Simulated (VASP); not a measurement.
Set up this calculation in VASP 6.6.1, as the native input.

* Task: single point
* Functional: PBEsol
* Potentials or basis: VASP PAW PBE potentials, release 64 (Ga_d, Sb)
* Cutoff: 500 eV
* k mesh: 12 × 12 × 12
* Occupations: gaussian, width 0.1 eV
* Spin: no spin polarisation
* Dipole correction: no
* Further INCAR settings: ALGO = Normal; EDIFF = 1e-06; NBANDS = 16

The structure of GaSb (sol) lies in POSCAR:

```
GaSb
1.0
   -0.0254639203      3.0378456959      3.0378456959
    3.0378456959     -0.0254639203      3.0378456959
    3.0378456959      3.0378456959     -0.0254639203
Ga Sb
1 1
Direct
   -0.0006341376     -0.0006341376     -0.0006341376
    0.2506341376      0.2506341376      0.2506341376
```

This cell differs from its parent crystal: strained cell.

The input as run:

INCAR

```
SYSTEM = GaSb
  ALGO = Normal
  EDIFF = 1E-6
  ENCUT = 500
  GGA = PS
  GGA_COMPAT = .FALSE.
  ISIF = 2
  ISMEAR = 0
  LASPH = .TRUE.
  LCHARG = .TRUE.
  LELF = .TRUE.
  LREAL = .FALSE.
  LVHAR = .TRUE.
  LWAVE = .FALSE.
  NBANDS = 16
  NELM = 120
  PREC = Accurate
  SIGMA = 0.1
```

KPOINTS

```
k-points
0
G
  12 12 12
  0 0 0
```

Potentials or basis: VASP PAW PBE potentials, release 64 (Ga_d, Sb).

Run with:

```sh
$ cat potpaw_PBE.64/Ga_d/POTCAR potpaw_PBE.64/Sb/POTCAR > POTCAR
$ mpirun -np 1 vasp_std > vasp.out
```

It gave:

| Property | Result |
| --- | --- |
| Pressure | 0.4 GPa |
| Band gap on the k mesh | 0.07 eV, direct |

Caveat: the cell differs from its parent crystal (strained cell); the PAW data sets were made with another functional, which shifts forces and pressure a little; spin-orbit coupling is left out, which moves the levels of the heavy elements.

Run time: 93 s on 1 thread of Intel Xeon 6975P-C (shared host), peak memory 0.3 GiB.
